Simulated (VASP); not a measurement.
H20SO12: single point with PBEsol

System: H20SO12.

```
O H S
1.0
     7.20483    0.00000    0.00000
     0.00000    7.20483    0.00000
     0.00000    0.00000    7.20483
O H S
12 20 1
Direct
  0.13763 0.24366 0.47644
  0.60117 0.94810 0.39737
  0.79100 0.15230 0.65664
  0.90446 0.74468 0.44470
  0.97207 0.88051 0.84904
  0.60824 0.15191 0.11355
  0.39650 0.63881 0.85665
  0.97775 0.36033 0.17120
  0.76390 0.51546 0.80946
  0.28409 0.91504 0.56794
  0.23849 0.57030 0.22131
  0.51620 0.47018 0.36481
  0.22306 0.14267 0.51207
  0.08819 0.24477 0.35254
  0.65899 0.05154 0.46646
  0.63768 0.00997 0.26639
  0.89369 0.21150 0.56346
  0.86332 0.04822 0.71646
  0.86217 0.70431 0.56863
  0.79694 0.82861 0.41068
  0.08955 0.87959 0.77484
  0.91243 0.75844 0.84761
  0.70973 0.24585 0.12873
  0.61223 0.08900 0.99389
  0.32648 0.75887 0.83948
  0.38355 0.61020 0.98045
  0.03557 0.48290 0.19738
  0.07132 0.32001 0.08429
  0.62936 0.56005 0.79345
  0.75590 0.39539 0.73935
  0.20306 0.90423 0.46090
  0.41554 0.94283 0.52971
  0.32115 0.51801 0.40634
```

```
Program                : VASP 6.6.1
Task                   : single point
Functional             : PBEsol
Potentials or basis    : VASP PAW PBE potentials, release 64 (O, H, S)
Cutoff                 : 520 eV
k mesh                 : 1 × 1 × 1
Occupations            : fermi-dirac, width 0.05 eV
Spin                   : no spin polarisation
Dipole correction      : no
Further INCAR settings : LREAL = Auto; ALGO = Normal; EDIFF = 1e-06; NBANDS = 71
```

The pressure is -0.8 GPa and the largest force is 4.140 eV/Å. The band gap on the k mesh is 2.50 eV.

Forces on the atoms (eV/Å):
```
O    0.355  1.000  1.882
O    0.981  0.885 -1.297
O    1.965  1.261 -2.165
O   -0.149  0.344  0.301
O    0.755  0.841 -0.216
O    0.371  0.194  0.368
O   -0.258  2.034 -3.597
O   -0.469 -0.667  0.179
O   -1.727  0.255 -0.941
O   -0.117  0.485  1.143
O    0.192  0.279  1.520
O   -1.170 -0.127  1.409
H   -0.032 -0.546 -0.061
H   -0.675 -0.096 -1.890
H    0.216  0.040  1.245
H   -1.495 -0.547  0.670
H   -1.644 -1.225  2.079
H   -0.209  0.098  0.141
H    0.238 -0.311 -0.287
H    0.248 -0.566  0.037
H   -0.922 -0.359  0.173
H    0.143 -0.574 -0.187
H   -0.306 -0.375 -0.709
H    0.523  0.461 -0.146
H    0.829 -1.335 -0.088
H   -0.474 -0.919  3.615
H   -0.517  0.392  0.342
H    0.035 -0.576 -0.838
H    1.254 -0.087  0.533
H    0.540  0.260  0.513
H   -0.215 -0.626 -0.391
H   -0.069 -0.491 -0.916
S    1.803  0.595 -2.420
```

Stress tensor (GPa, compression positive):
```
-2.54 -0.52  1.67
-0.52 -0.60  0.84
 1.67  0.84  0.65
```

Levels at points of the mesh, in eV from the valence-band top:
| k point | band 45 | band 46 | band 47 | band 48 | band 49 | band 50 | band 51 | band 52 | band 53 | band 54 |
| --- | --- | --- | --- | --- | --- | --- | --- | --- | --- | --- |
| (0.00, 0.00, 0.00) | -1.07 | -0.99 | -0.64 | -0.34 | 0.00 | 2.50 | 4.22 | 6.06 | 6.55 | 7.02 |

Run time: 57 s on 1 thread of Intel Xeon 8481C, on a shared host, peak memory 0.38 GiB.

Caveat: the k points lie up to 0.87 Å⁻¹ apart; the PAW data sets were made with another functional, which shifts forces and pressure a little.
